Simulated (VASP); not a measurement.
# FeSi16 (a cell with a defect) in VASP: single point with PBEsol

Aim: the single point of FeSi16 (a cell with a defect) with PBEsol.

All numbers are computed with VASP 6.6.1; they aren't measurements. Logs are shortened: lines on timing, memory, paths and dates and some standing lists are left out, and cuts for length are marked.

**1. The cell of the first run**

The cell holds a defect, 17 atoms: a = 7.685 Å, b = 7.685 Å, c = 7.685 Å, α = 60.00°, β = 60.00°, γ = 60.00°.

**2. Single point, PBEsol, collinear spin, ferromagnetic start (with an interstitial atom, then relaxed in part)**

File INCAR:

```
  ALGO = Normal
  EDIFF = 1E-6
  ENCUT = 520
  GGA = PS
  ISIF = 2
  ISMEAR = 0
  ISPIN = 2
  LASPH = True
  LCHARG = False
  LMAXMIX = 4
  LORBIT = 11
  LREAL = Auto
  LWAVE = False
  MAGMOM = 0 0 0 0 0 0 0 0 0 0 0 0 0 0 0 0 4
  NBANDS = 54
  NELECT = 71.0
  NELM = 150
  PREC = Accurate
  SIGMA = 0.02
```

File KPOINTS:

```
k-points
0
Gamma
  3 3 3
```

File POSCAR:

```
FeSi16
1.0
    0.0000000000      5.4338342048     -5.4338342048
    5.4338342048      5.4338342048      0.0000000000
    5.4338342048      0.0000000000     -5.4338342048
Si Fe
16 1
Direct
    0.1292585949      0.1300209877      0.1234309425
    0.1283473648      0.6209168083      0.1219323653
    0.6150991308      0.1302226550      0.1247488102
    0.6265033947      0.6270158346      0.1197406442
    0.1224948158      0.1213131266      0.6346588343
    0.1215056313      0.6278038556      0.6226041343
    0.6277498113      0.1220132360      0.6230449652
    0.6282118029      0.6273609754      0.6229344376
    0.2509928698      0.7510080804      0.2489695272
    0.2426881720      0.2488541353      0.2635627224
    0.7482510072      0.7512608225      0.2492457950
    0.7490300685      0.2516255787      0.2492661480
    0.2539824945      0.7441799613      0.7479087694
    0.2534288966      0.2537519505      0.7492902202
    0.7503087831      0.7508120796      0.7486086103
    0.7438036110      0.2531757557      0.7502080526
   -0.0077723863     -0.0020797015      0.0154777611
```

Potentials or basis: VASP PAW PBE potentials, release 64 (Si, Fe).

Launch:

```sh
$ cat potpaw_PBE.64/Si/POTCAR potpaw_PBE.64/Fe/POTCAR > POTCAR
$ mpirun -np 1 vasp_std > vasp.out
```

OUTCAR:

```text
EDIFF = 1E-6
   ENCUT = 520
   GGA = PS
   ISIF = 2
   ISMEAR = 0
   ISPIN = 2
   LASPH = True
   LORBIT = 11
   LREAL = Auto
   NELECT = 71.0
   NELM = 150
   PREC = Accurate

 ion  position               nearest neighbor table
   1  0.129  0.130  0.123-  10 2.34  14 2.35  17 2.37   9 2.38  12 2.39
   2  0.128  0.621  0.122-  10 2.34  13 2.35  17 2.37   9 2.38  11 2.39
   3  0.615  0.130  0.125-  10 2.34  16 2.35  17 2.37  11 2.38  12 2.38
   4  0.627  0.627  0.120-  15 2.33  12 2.36  11 2.36   9 2.36
   5  0.122  0.121  0.635-  10 2.33  13 2.37  14 2.37  16 2.38  17 2.39
   6  0.122  0.628  0.623-  15 2.33   9 2.34  14 2.35  13 2.35
   7  0.628  0.122  0.623-  15 2.33  12 2.35  14 2.35  16 2.35
   8  0.628  0.627  0.623-  15 2.33  11 2.34  16 2.35  13 2.35
   9  0.251  0.751  0.249-   6 2.34   4 2.36   1 2.38   2 2.38  17 2.68
  10  0.243  0.249  0.264-   5 2.33   2 2.34   3 2.34   1 2.34
  11  0.748  0.751  0.249-   8 2.34   4 2.36   3 2.38   2 2.39  17 2.67
  12  0.749  0.252  0.249-   7 2.35   4 2.36   3 2.38   1 2.39  17 2.65
  13  0.254  0.744  0.748-   2 2.35   6 2.35   8 2.35   5 2.37  17 2.83
  14  0.253  0.254  0.749-   1 2.35   6 2.35   7 2.35   5 2.37  17 2.81
  15  0.750  0.751  0.749-   4 2.33   6 2.33   7 2.33   8 2.33
  16  0.744  0.253  0.750-   8 2.35   7 2.35   3 2.35   5 2.38  17 2.79
  17  0.992  0.998  0.015-   3 2.37   2 2.37   1 2.37   5 2.39  12 2.65  11 2.67   9 2.68  16 2.79
                            14 2.81  13 2.83

  LATTYP: Found a face centered cubic cell.
 ALAT       =    10.8676684096

  Lattice vectors:

 A1 = (   0.0000000000,   5.4338342048,  -5.4338342048)
 A2 = (   5.4338342048,   5.4338342048,   0.0000000000)
 A3 = (   5.4338342048,   0.0000000000,  -5.4338342048)

Analysis of symmetry for initial positions (statically):
=====================================================================
 Subroutine PRICEL returns:
 Original cell was already a primitive cell.

 Routine SETGRP: Setting up the symmetry group for a
 face centered cubic supercell.

 Subroutine GETGRP returns: Found  1 space group operations
 (whereof  1 operations were pure point group operations)
 out of a pool of 48 trial point group operations.

The static configuration has the point symmetry C_1 .

Analysis of symmetry for dynamics (positions and initial velocities):
=====================================================================
 Subroutine PRICEL returns:
 Original cell was already a primitive cell.

 Routine SETGRP: Setting up the symmetry group for a
 face centered cubic supercell.

 Subroutine GETGRP returns: Found  1 space group operations
 (whereof  1 operations were pure point group operations)
 out of a pool of 48 trial point group operations.

The dynamic configuration has the point symmetry C_1 .

Analysis of structural, dynamic, and magnetic symmetry:
=====================================================================
 Subroutine PRICEL returns:
 Original cell was already a primitive cell.

 Routine SETGRP: Setting up the symmetry group for a
 face centered cubic supercell.

 Subroutine GETGRP returns: Found  1 space group operations
 (whereof  1 operations were pure point group operations)
 out of a pool of 48 trial point group operations.

The overall configuration has the point symmetry C_1 .

 Subroutine INISYM returns: Found  1 space group operations
 (whereof  1 operations are pure point group operations),
 and found     1 'primitive' translations

----------------------------------------------------------------------------------------

                                     Primitive cell

  volume of cell :     320.8848

  direct lattice vectors                    reciprocal lattice vectors
     0.000000000  5.433834205 -5.433834205    -0.092016057  0.092016057 -0.092016057
     5.433834205  5.433834205  0.000000000     0.092016057  0.092016057  0.092016057
     5.433834205  0.000000000 -5.433834205     0.092016057 -0.092016057 -0.092016057

  length of vectors
     7.684602028  7.684602028  7.684602028     0.159376486  0.159376486  0.159376486
[... 83 lines left out ...]
   number of dos      NEDOS =    301   number of ions     NIONS =     17
   total plane-waves  NPLWV = 216000
   dimension x,y,z NGX =    60 NGY =   60 NGZ =   60
   dimension x,y,z NGXF=   120 NGYF=  120 NGZF=  120
   ions per type =              16   1
   NGX,Y,Z   is equivalent  to a cutoff of  12.98, 12.98, 12.98 a.u.
   NGXF,Y,Z  is equivalent  to a cutoff of  25.96, 25.96, 25.96 a.u.
 SYSTEM =  unknown system
   PREC   = accura    normal or accurate (medium, high low for compatibility)
   ISTART =      0    job   : 0-new  1-cont  2-samecut
   ICHARG =      2    charge: 1-file 2-atom 10-const
   ISPIN  =      2    spin polarized calculation?
   LNONCOLLINEAR =      F non collinear calculations
   LSORBIT =      F    spin-orbit coupling
   LASPH  =      T    aspherical Exc in radial PAW
   ENCUT  =  520.0 eV  38.22 Ry    6.18 a.u.  14.29 14.29 14.29*2*pi/ulx,y,z
   NELM   =    150;   NELMIN=  2; NELMDL= -5     # of ELM steps
   EDIFF  = 0.1E-05   stopping-criterion for ELM
   LREAL  =      T    real-space projection
   EDIFFG = 0.1E-04   stopping-criterion for IOM
   NSW    =      0    number of steps for IOM
   IBRION =     -1    ionic relax: 0-MD 1-quasi-New 2-CG
   NFREE  =      0    steps in history (QN), initial steepest desc. (CG)
   ISIF   =      2    stress and relaxation
   ISYM   =      2    0-nonsym 1-usesym 2-fastsym
   POTIM  = 0.5000    time-step for ionic-motion
   TEBEG  =    0.0;   TEEND  =   0.0 temperature during run
   PSTRESS=    0.0 pullay stress
   NELECT =      71.0000    total number of electrons
   NUPDOWN=      -1.0000    fix difference up-down
   EMIN   =  10.00;   EMAX   =-10.00  energy-range for DOS
   EFERMI =   0.00;   METHOD = LEGACY
   ISMEAR =     0;   SIGMA  =   0.02  broadening in eV -4-tet -1-fermi 0-gaus
   EFERMI_NEDOS =   21; number of points for ismear=-14 and -15
   IALGO  =     38    algorithm
   IMIX   =      4    mixing-type and parameters
     AMIX     =   0.40;   BMIX     =  1.00
     AMIX_MAG =   1.60;   BMIX_MAG =  1.00
  volume/ion in A,a.u.               =      18.88       127.38
  Fermi-wavevector in a.u.,A,eV,Ry     =   0.990173  1.871156 13.339740  0.980443
  Thomas-Fermi vector in A             =   2.121825
   LORBIT       =     11    0 simple, 1 ext, 2 COOP (PROOUT), +10 PAW based schemes
   GGA     = PS    functional components
   LHFCALC =     F    Hartree Fock is set to
   AEXX    =    0.0000 exact exchange contribution
   IVDW    =     0    specifies the selected vdW correction
   LEPSILON=     F    determine dielectric tensor
   LRPA    =     F    only Hartree local field effects (RPA)
 spin polarized calculation
 Gauss-broadening in eV      SIGMA  =   0.02
  energy-cutoff  :      520.00
  volume of cell :      320.88
 maximum number of plane-waves:      8657
 NGX is ok and might be reduce to    60

 number of electron      71.0000002 magnetization       2.9165389

 Free energy of the ion-electron system (eV)
  ---------------------------------------------------
  ext. energy  EPLUGINS =         0.00000000
  ---------------------------------------------------
  free energy    TOTEN  =      -105.70055714 eV

  energy without entropy =     -105.69935892  energy(sigma->0) =     -105.69995803

 E-fermi :   6.0815     XC(G=0):  -9.7704

 val. band max:        6.0686215200   @ k =   0.3333   0.3333   0.0000
 cond. band min:       6.0825909164   @ k =   0.3333   0.0000   0.3333
 fundamental gap:      0.0139693964
 Fermi energy:         6.0815314604

 spin component 1

 k-point     1 :       0.0000    0.0000    0.0000
  band No.  band energies     occupation
      1      -6.0998      1.00000
      2      -3.7355      1.00000
      3      -3.7284      1.00000
      4      -3.7148      1.00000
      5      -3.6976      1.00000
      6      -2.1620      1.00000
[... 689 lines left out ...]
     46       9.4480      0.00000
     47       9.5097      0.00000
 Fermi energy:         6.0815314604

 spin component 2

 k-point     1 :       0.0000    0.0000    0.0000
  band No.  band energies     occupation
      1      -6.0347      1.00000
      2      -3.6699      1.00000
      3      -3.6636      1.00000
      4      -3.6591      1.00000
      5      -3.6346      1.00000
      6      -2.0850      1.00000
[... 689 lines left out ...]
     46       9.5503      0.00000
     47       9.5951      0.00000
 [bands above 47 left out]

------------------------ aborting loop because EDIFF is reached ----------------------------------------

  FORCE on cell =-STRESS in cart. coord.  units (eV):
  Direction    XX          YY          ZZ          XY          YZ          ZX
  --------------------------------------------------------------------------------------
  -------------------------------------------------------------------------------------
  Total       -9.0419250     -9.0266481     -9.0233407     -0.4631683      0.5843491     -0.4864560
  in kB      -45.1463181    -45.0700407    -45.0535266     -2.3125985      2.9176539     -2.4288742
  external PRESSURE =     -45.0899618 kB  Pullay stress =       0.0000000 kB

 VOLUME and BASIS-vectors are now :
 -----------------------------------------------------------------------------
  energy-cutoff  :      520.00
  volume of cell :      320.88
      direct lattice vectors                 reciprocal lattice vectors
     0.000000000  5.433834205 -5.433834205    -0.092016057  0.092016057 -0.092016057
     5.433834205  5.433834205  0.000000000     0.092016057  0.092016057  0.092016057
     5.433834205  0.000000000 -5.433834205     0.092016057 -0.092016057 -0.092016057

 POSITION                                       TOTAL-FORCE (eV/Angst)
 -----------------------------------------------------------------------------------
      1.37722      1.40888     -1.37307         0.019035      0.005916     -0.002593
      4.03652      4.07138     -1.35998        -0.000028     -0.010414     -0.009908
      1.38547      4.04996     -4.02021         0.014253      0.000767      0.005671
      4.05775      6.81142     -4.05497         0.002992     -0.000101      0.000112
      4.10783      1.32481     -4.11425         0.003127      0.009045      0.013139
      6.79451      4.07162     -4.04337         0.001614      0.001165     -0.000484
[... 9 lines left out ...]
      5.45222      5.41742     -8.11821        -0.003611      0.000073      0.001251
      5.50664     10.81413     -5.47570        -0.006568      0.000543      0.000198
 -----------------------------------------------------------------------------------
    total drift:                                0.004281     -0.004221     -0.007669

  FREE ENERGIE OF THE ION-ELECTRON SYSTEM (eV)
  ---------------------------------------------------
  free  energy   TOTEN  =      -105.7005571426 eV

  energy  without entropy=     -105.6993589174  energy(sigma->0) =     -105.69995803

 total charge

# of ion       s       p       d       tot
------------------------------------------
    1        0.744   0.934   0.000   1.677
    2        0.743   0.934   0.000   1.678
    3        0.744   0.933   0.000   1.677
    4        0.749   0.920   0.000   1.669
    5        0.742   0.938   0.000   1.680
    6        0.749   0.926   0.000   1.674
[... 9 lines left out ...]
   16        0.745   0.920   0.000   1.665
   17        0.371   0.427   6.453   7.251
--------------------------------------------------
tot         12.322  15.206   6.453  33.980

 magnetization (x)

# of ion       s       p       d       tot
------------------------------------------
    1        0.001   0.033   0.000   0.035
    2        0.001   0.033   0.000   0.035
    3        0.001   0.033   0.000   0.035
    4        0.003   0.010   0.000   0.013
    5        0.001   0.030   0.000   0.031
    6        0.003   0.009   0.000   0.012
[... 9 lines left out ...]
   16        0.003   0.010   0.000   0.013
   17        0.013   0.014   2.109   2.136
--------------------------------------------------
tot          0.046   0.300   2.109   2.454
```

Wall time 24 min (1 thread of Intel Xeon 8259CL, shared host); peak memory 0.81 GiB.

What came out:

```yaml
Free_energy: -105.7006 eV
Largest_force: 0.020 eV/Å
Net_moment: 2.92 μB per cell
Site_moments: Si +0.04, +0.01, +0.03, +0.02, -0.00 (each value once); Fe +2.14 μB
Valence_electrons_inside_the_program's_atomic_spheres: Si 1.68, 1.67, 1.66, 1.69 (each value once); Fe 7.25
```

Forces on the atoms (eV/Å):
```
Si   0.019  0.006 -0.003
Si   0.000 -0.010 -0.010
Si   0.014  0.001  0.006
Si   0.003  0.000  0.000
Si   0.003  0.009  0.013
Si   0.002  0.001  0.000
Si   0.001  0.001  0.000
Si   0.001  0.000  0.002
Si  -0.007 -0.004  0.002
Si  -0.005 -0.004 -0.003
Si  -0.007  0.002 -0.005
Si  -0.006  0.000 -0.001
Si  -0.004 -0.002 -0.002
Si  -0.002  0.000  0.000
Si  -0.002  0.000  0.000
Si  -0.004  0.000  0.001
Fe  -0.007  0.001  0.000
```

Caveat: the cell carries a net charge on a neutralising background, which shifts energy and pressure; the cell differs from its parent crystal (with an interstitial atom, then relaxed in part); the cell is charged against a uniform background, so pressure and absolute levels hang on convention; the PAW data sets were made with another functional, which shifts forces and pressure a little.
